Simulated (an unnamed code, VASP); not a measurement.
One calculation of Pb, two programs

```
CELL_PARAMETERS angstrom
0.00000 3.37022 3.43900
3.37022 0.00000 3.43900
3.37022 3.37022 0.00000
ATOMIC_POSITIONS crystal
Pb 0.00000 0.00000 0.00000
Pb 0.25000 0.25000 0.25000
```

Change from the starting cell: equal xx and yy strain of -2 %.

Alike in both runs: task single point; functional LDA; k mesh 8 × 8 × 8; occupations fermi-dirac, width 0.05 eV; no spin polarisation.

|  | VASP | unnamed code |
| --- | --- | --- |
| version | VASP 6.6.1 | unnamed code |
| potentials or method | VASP PAW LDA potentials, release 64 (Pb_d), cutoff 520 eV | all-electron LAPW, scalar-relativistic |

```csv
,VASP,unnamed code,unnamed code less VASP
pressure (GPa),0.6,0.6,-0.01
"traceless stress, the component that is largest in VASP (GPa)",-0.14,-0.14,0.000
```

LDA's correlation is that of Perdew and Zunger in VASP and of Perdew and Wang (1992) in the unnamed code. The unnamed code ran all-electron here, and VASP with PAW potentials.

Spin-orbit coupling is off throughout.

Run times:

|  | VASP | unnamed code |
| --- | --- | --- |
| wall time | not given | 30 s |
| run on | 1 core | 1 thread |
| processor | Intel Xeon 8259CL | Intel Xeon Platinum 8488C (Sapphire Rapids) |
| launch command | `mpirun -np 1 vasp_std > vasp.out` | `dft run input.yaml --threads 1 --pin off --max-ram 3072MiB --backend cpu --events-out ev --progress --plain --runs-dir out` |

Each run was timed once on a shared host, so it is rough. A time includes anything else that the run computed. The unnamed code was a development build. These times show the scale of the cost.
